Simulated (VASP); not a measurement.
# WSO in VASP: settings compared

Aim: see how the results for WSO move with the level of theory and the settings. Levels: PBE, r2SCAN. Tasks: single point.

Everything below comes from runs of VASP 6.6.1. Logs are shortened: lines on timing, memory, paths and dates and some standing lists are left out, and cuts for length are marked.

## (1) The cell of the first run

The cell holds a slab with vacuum, 3 atoms: a = 2.992 Å, b = 2.992 Å, c = 30.212 Å, α = 90.00°, β = 90.00°, γ = 120.00°.

## (2) Single point, PBE

INCAR reads:

```
SYSTEM = WSO
PREC = Accurate
ENCUT = 520
EDIFF = 1E-6
ISMEAR = 0
SIGMA = 0.01
LREAL = .False.
LASPH = .True.
NELM = 120
ALGO = Normal
ISIF = 2
LWAVE = .False.
LCHARG = .False.
LDIPOL = .True.
IDIPOL = 3
DIPOL = 0.5 0.5 0.298
GGA = PE
NBANDS = 20
GGA_COMPAT = .False.
NELMDL = -8
```

KPOINTS reads:

```
regular mesh
0
Gamma
  12 12 1
  0 0 0
```

POSCAR reads:

```
WSO
1.0
    2.9920703912      0.0000000000      0.0000000000
   -1.4960351956      2.5912089687      0.0000000000
    0.0000000000      0.0000000000     30.2124244000
W O S
1 1 1
Direct
    0.3333333333      0.6666666667      0.3030705986
    0.6666666667      0.3333333333      0.3412662347
    0.6666666667      0.3333333333      0.2493352415
```

Potentials or basis: VASP PAW PBE potentials, release 64 (W_sv, O, S).

Launch:

```console
cat potpaw_PBE.64/W_sv/POTCAR potpaw_PBE.64/O/POTCAR potpaw_PBE.64/S/POTCAR > POTCAR
mpirun -np 1 vasp_std > vasp.out
```

OUTCAR:

```text
SYSTEM = WSO
   PREC = Accurate
   ENCUT = 520
   EDIFF = 1E-6
   ISMEAR = 0
   LREAL = .False.
   LASPH = .True.
   NELM = 120
   ISIF = 2
   GGA = PE
   NELMDL = -8

 ion  position               nearest neighbor table
   1  0.333  0.667  0.303-   2 2.08   2 2.08   2 2.08   3 2.37   3 2.37   3 2.37
   2  0.667  0.333  0.341-   1 2.08   1 2.08   1 2.08
   3  0.667  0.333  0.249-   1 2.37   1 2.37   1 2.37

  LATTYP: Found a hexagonal cell.
 ALAT       =     2.9920703912
 C/A-ratio  =    10.0974978693

  Lattice vectors:

 A1 = (   2.9920703912,   0.0000000000,   0.0000000000)
 A2 = (  -1.4960351956,   2.5912089687,   0.0000000000)
 A3 = (   0.0000000000,   0.0000000000,  30.2124244000)

Analysis of symmetry for initial positions (statically):
=====================================================================
 Subroutine PRICEL returns:
 Original cell was already a primitive cell.

 Routine SETGRP: Setting up the symmetry group for a
 hexagonal supercell.

 Subroutine GETGRP returns: Found  6 space group operations
 (whereof  6 operations were pure point group operations)
 out of a pool of 24 trial point group operations.

The static configuration has the point symmetry C_3v.

Analysis of symmetry for dynamics (positions and initial velocities):
=====================================================================
 Subroutine PRICEL returns:
 Original cell was already a primitive cell.

 Routine SETGRP: Setting up the symmetry group for a
 hexagonal supercell.

 Subroutine GETGRP returns: Found  6 space group operations
 (whereof  6 operations were pure point group operations)
 out of a pool of 24 trial point group operations.

The dynamic configuration has the point symmetry C_3v.

 Subroutine INISYM returns: Found  6 space group operations
 (whereof  6 operations are pure point group operations),
 and found     1 'primitive' translations

----------------------------------------------------------------------------------------

                                     Primitive cell

  volume of cell :     234.2393

  direct lattice vectors                    reciprocal lattice vectors
     2.992070391  0.000000000  0.000000000     0.334216736  0.192960122  0.000000000
    -1.496035196  2.591208969  0.000000000     0.000000000  0.385920245  0.000000000
     0.000000000  0.000000000 30.212424400     0.000000000  0.000000000  0.033098966

  length of vectors
     2.992070391  2.992070391 30.212424400     0.385920245  0.385920245  0.033098966

  position of ions in fractional coordinates (direct lattice)
     0.333333333  0.666666667  0.303070599
     0.666666667  0.333333333  0.341266235
     0.666666667  0.333333333  0.249335241

  ion indices of the primitive-cell ions
   primitive index   ion index
                 1           1
                 2           2
                 3           3

----------------------------------------------------------------------------------------

 KPOINTS: regular mesh

Automatic generation of k-mesh.
 Grid dimensions read from file:
 generate k-points for:   12   12    1

 Generating k-lattice:

  Cartesian coordinates                     Fractional coordinates (reciprocal lattice)
     0.027851395  0.016080010  0.000000000     0.083333333 -0.000000000  0.000000000
     0.000000000  0.032160020  0.000000000     0.000000000  0.083333333  0.000000000
     0.000000000  0.000000000  0.033098966     0.000000000  0.000000000  1.000000000

  Length of vectors
     0.032160020  0.032160020  0.033098966

  Shift w.r.t. Gamma in fractional coordinates (k-lattice)
     0.000000000  0.000000000  0.000000000

 Subroutine IBZKPT returns following result:
 ===========================================

 Found     19 irreducible k-points:

 Following reciprocal coordinates:
            Coordinates               Weight
  0.000000  0.000000  0.000000      1.000000
  0.083333 -0.000000  0.000000      6.000000
  0.166667 -0.000000  0.000000      6.000000
  0.250000 -0.000000  0.000000      6.000000
  0.333333 -0.000000  0.000000      6.000000
  0.416667 -0.000000  0.000000      6.000000
[... 11 lines left out ...]
  0.333333  0.250000  0.000000     12.000000
  0.333333  0.333333  0.000000      2.000000
   k-points           NKPTS =     19   k-points in BZ     NKDIM =     19   number of bands    NBANDS=     20
   number of dos      NEDOS =    301   number of ions     NIONS =      3
   total plane-waves  NPLWV = 138240
   dimension x,y,z NGX =    24 NGY =   24 NGZ =  240
   dimension x,y,z NGXF=    48 NGYF=   48 NGZF=  480
   ions per type =               1   1   1
   NGX,Y,Z   is equivalent  to a cutoff of  13.33, 13.33, 13.21 a.u.
   NGXF,Y,Z  is equivalent  to a cutoff of  26.67, 26.67, 26.41 a.u.
 SYSTEM =  WSO
   PREC   = accura    normal or accurate (medium, high low for compatibility)
   ISTART =      0    job   : 0-new  1-cont  2-samecut
   ICHARG =      2    charge: 1-file 2-atom 10-const
   ISPIN  =      1    spin polarized calculation?
   LNONCOLLINEAR =      F non collinear calculations
   LSORBIT =      F    spin-orbit coupling
   LASPH  =      T    aspherical Exc in radial PAW
   ENCUT  =  520.0 eV  38.22 Ry    6.18 a.u.   5.56  5.56 56.18*2*pi/ulx,y,z
   NELM   =    120;   NELMIN=  2; NELMDL= -8     # of ELM steps
   EDIFF  = 0.1E-05   stopping-criterion for ELM
   LREAL  =      F    real-space projection
   EDIFFG = 0.1E-04   stopping-criterion for IOM
   NSW    =      0    number of steps for IOM
   IBRION =     -1    ionic relax: 0-MD 1-quasi-New 2-CG
   NFREE  =      0    steps in history (QN), initial steepest desc. (CG)
   ISIF   =      2    stress and relaxation
   ISYM   =      2    0-nonsym 1-usesym 2-fastsym
   POTIM  = 0.5000    time-step for ionic-motion
   TEBEG  =    0.0;   TEEND  =   0.0 temperature during run
   PSTRESS=    0.0 pullay stress
   NELECT =      26.0000    total number of electrons
   NUPDOWN=      -1.0000    fix difference up-down
   EMIN   =  10.00;   EMAX   =-10.00  energy-range for DOS
   EFERMI =   0.00;   METHOD = LEGACY
   ISMEAR =     0;   SIGMA  =   0.01  broadening in eV -4-tet -1-fermi 0-gaus
   EFERMI_NEDOS =   21; number of points for ismear=-14 and -15
   IALGO  =     38    algorithm
   IMIX   =      4    mixing-type and parameters
     AMIX     =   0.40;   BMIX     =  1.00
     AMIX_MAG =   1.60;   BMIX_MAG =  1.00
  volume/ion in A,a.u.               =      78.08       526.91
  Fermi-wavevector in a.u.,A,eV,Ry     =   0.786767  1.486774  8.422033  0.619002
  Thomas-Fermi vector in A             =   1.891372
   LORBIT       =      0    0 simple, 1 ext, 2 COOP (PROOUT), +10 PAW based schemes
   GGA     = PE    functional components
   LHFCALC =     F    Hartree Fock is set to
   AEXX    =    0.0000 exact exchange contribution
   IVDW    =     0    specifies the selected vdW correction
   LEPSILON=     F    determine dielectric tensor
   LRPA    =     F    only Hartree local field effects (RPA)
 non-spin polarized calculation
 Gauss-broadening in eV      SIGMA  =   0.01
  energy-cutoff  :      520.00
  volume of cell :      234.24
 maximum number of plane-waves:      6405
 NGX is ok and might be reduce to    24
   NGX = 11   NGY = 11   NGZ =113

 number of electron      26.0000004 magnetization

 dipolmoment           0.000000      0.000000      0.069791 electrons x Angstroem

 Free energy of the ion-electron system (eV)
  ---------------------------------------------------
  ext. energy  EPLUGINS =         0.00000000
  ---------------------------------------------------
  free energy    TOTEN  =       -25.83467032 eV

  energy without entropy =      -25.83467032  energy(sigma->0) =      -25.83467032

 E-fermi :  -3.0305     XC(G=0):  -2.4222

 val. band max:       -3.2027400706   @ k =   0.0000   0.0000   0.0000
 cond. band min:      -1.6580401356   @ k =   0.3333   0.3333   0.0000
 fundamental gap:      1.5446999351
 Fermi energy:        -3.0304862288

 k-point     1 :       0.0000    0.0000    0.0000
  band No.  band energies     occupation
      1     -78.1379      2.00000
      2     -42.4502      2.00000
      3     -42.0804      2.00000
      4     -42.0804      2.00000
      5     -22.8299      2.00000
      6     -18.3886      2.00000
[... 12 lines left out ...]
     19       1.2651      0.00000
     20       1.8041      0.00000

 k-point     2 :       0.0833   -0.0000    0.0000
  band No.  band energies     occupation
      1     -78.1353      2.00000
      2     -42.4418      2.00000
      3     -42.1253      2.00000
      4     -42.0902      2.00000
      5     -22.7764      2.00000
      6     -18.3118      2.00000
[... 12 lines left out ...]
     19       1.5250      0.00000
     20       1.9717      0.00000

 k-point     3 :       0.1667   -0.0000    0.0000
  band No.  band energies     occupation
      1     -78.1279      2.00000
      2     -42.4190      2.00000
      3     -42.2462      2.00000
      4     -42.1169      2.00000
      5     -22.6405      2.00000
      6     -18.0797      2.00000
[... 12 lines left out ...]
     19       2.2658      0.00000
     20       2.5293      0.00000

 k-point     4 :       0.2500   -0.0000    0.0000
  band No.  band energies     occupation
      1     -78.1179      2.00000
      2     -42.4141      2.00000
      3     -42.3812      2.00000
      4     -42.1533      2.00000
      5     -22.4798      2.00000
      6     -17.7004      2.00000
[... 314 lines left out ...]
 k-point    18 :       0.3333    0.2500    0.0000
  band No.  band energies     occupation
      1     -78.0942      2.00000
      2     -42.6135      2.00000
      3     -42.4120      2.00000
      4     -42.3100      2.00000
      5     -22.1807      2.00000
      6     -16.3458      2.00000
[... 12 lines left out ...]
     19       6.4296      0.00000
     20       6.5295      0.00000

 k-point    19 :       0.3333    0.3333    0.0000
  band No.  band energies     occupation
      1     -78.0928      2.00000
      2     -42.5693      2.00000
      3     -42.4831      2.00000
      4     -42.3058      2.00000
      5     -22.1639      2.00000
      6     -16.2406      2.00000
[... 12 lines left out ...]
     19       6.4348      0.00000
     20       7.7073      0.00000

------------------------ aborting loop because EDIFF is reached ----------------------------------------

 vacuum level on the upper side and lower side of the slab       (xc-potential included)         0.793        -0.809

  FORCE on cell =-STRESS in cart. coord.  units (eV):
  Direction    XX          YY          ZZ          XY          YZ          ZX
  --------------------------------------------------------------------------------------
  -------------------------------------------------------------------------------------
  Total        1.1217815      1.1217815      1.1640812      0.0000000     -0.0000000      0.0000000
  in kB        7.6728913      7.6728913      7.9622176      0.0000000     -0.0000000      0.0000000
  external PRESSURE =       7.7693334 kB  Pullay stress =       0.0000000 kB

 VOLUME and BASIS-vectors are now :
 -----------------------------------------------------------------------------
  energy-cutoff  :      520.00
  volume of cell :      234.24
      direct lattice vectors                 reciprocal lattice vectors
     2.992070391  0.000000000  0.000000000     0.334216736  0.192960122  0.000000000
    -1.496035196  2.591208969  0.000000000     0.000000000  0.385920245  0.000000000
     0.000000000  0.000000000 30.212424400     0.000000000  0.000000000  0.033098966

 POSITION                                       TOTAL-FORCE (eV/Angst)
 -----------------------------------------------------------------------------------
     -0.00000      1.72747      9.15650        -0.000000      0.000000     -0.152914
      1.49604      0.86374     10.31048         0.000000     -0.000000      0.522763
      1.49604      0.86374      7.53302        -0.000000      0.000000     -0.369848
 -----------------------------------------------------------------------------------
    total drift:                               -0.000000      0.000000     -0.000025

  FREE ENERGIE OF THE ION-ELECTRON SYSTEM (eV)
  ---------------------------------------------------
  free  energy   TOTEN  =       -25.8346703244 eV

  energy  without entropy=      -25.8346703244  energy(sigma->0) =      -25.83467032

 vacuum level on the upper side and lower side of the slab         3.162         1.533
```

Wall time 2.3 min (1 thread of Intel Xeon (Emerald Rapids), shared host); peak memory 0.41 GiB.

What came out:

| Item | Value |
| --- | --- |
| Free energy | -25.8347 eV |
| Largest force | 0.523 eV/Å |
| Band gap on the k mesh | 1.54 eV (least direct gap 2.37 eV) |

Forces in eV/Å, atoms in the order of the input:
```
W    0.000  0.000 -0.153
O    0.000  0.000  0.523
S    0.000  0.000 -0.370
```

Caveat: spin-orbit coupling is left out, which moves the levels of the heavy elements.

## (3) Single point, r2SCAN

POSCAR is that of step 2.

INCAR.step1 reads:

```
  PREC = Accurate
  ENCUT = 580
  ISMEAR = 0
  SIGMA = 0.01
  LREAL = F
  LASPH = T
  NELM = 120
  LDIPOL = T
  IDIPOL = 3
  DIPOL = 0.5 0.5 0.298
  NBANDS = 20
  GGA = PE
  ALGO = Normal
  EDIFF = 1E-5
  LWAVE = T
  LCHARG = F
  GGA_COMPAT = F
  NELMDL = -8
```

INCAR.step2 reads:

```
  PREC = Accurate
  ENCUT = 580
  EDIFF = 1E-6
  ISMEAR = 0
  SIGMA = 0.01
  LREAL = F
  LASPH = T
  NELM = 120
  ALGO = Normal
  ISIF = 2
  LWAVE = F
  LCHARG = T
  LDIPOL = T
  IDIPOL = 3
  DIPOL = 0.5 0.5 0.298
  METAGGA = R2SCAN
  LMIXTAU = T
  LELF = T
  LVHAR = T
  LVACPOTAV = T
  NBANDS = 20
  ISTART = 1
  GGA_COMPAT = F
```

KPOINTS reads:

```
regular mesh
0
Gamma
  6 6 1
```

Potentials or basis: VASP PAW PBE potentials, release 64 (W_sv, O, S).

Launch:

```console
cat potpaw_PBE.64/W_sv/POTCAR potpaw_PBE.64/O/POTCAR potpaw_PBE.64/S/POTCAR > POTCAR
cp INCAR.step1 INCAR
mpirun -np 1 vasp_std > vasp.out
cp INCAR.step2 INCAR
mpirun -np 1 vasp_std > vasp.out
```

Run time: 4.3 min. Hardware: 1 thread of Intel Xeon 8481C, shared host; peak memory 0.42 GiB.

The run converged. Its results:

- Free energy: -69.3437 eV
- Largest force: 0.192 eV/Å
- Band gap on the k mesh: 1.66 eV (least direct gap 2.57 eV)

Forces in eV/Å, atoms in the order of the input:
```
W    0.000  0.000 -0.157
O    0.000  0.000  0.192
S    0.000  0.000 -0.035
```

Levels at points of the mesh, in eV from the valence-band top:
| k point | band 10 | band 11 | band 12 | band 13 | band 14 | band 15 | band 16 | band 17 |
| --- | --- | --- | --- | --- | --- | --- | --- | --- |
| (0.00, 0.00, 0.00) | -3.72 | -2.40 | -2.40 | 0.00 | 2.57 | 2.57 | 3.10 | 3.10 |
| (0.50, 0.00, 0.00) | -5.45 | -3.24 | -2.53 | -1.43 | 2.71 | 3.17 | 3.89 | 4.96 |

Caveat: the PAW data sets were made with another functional, which shifts forces and pressure a little; spin-orbit coupling is left out, which moves the levels of the heavy elements.
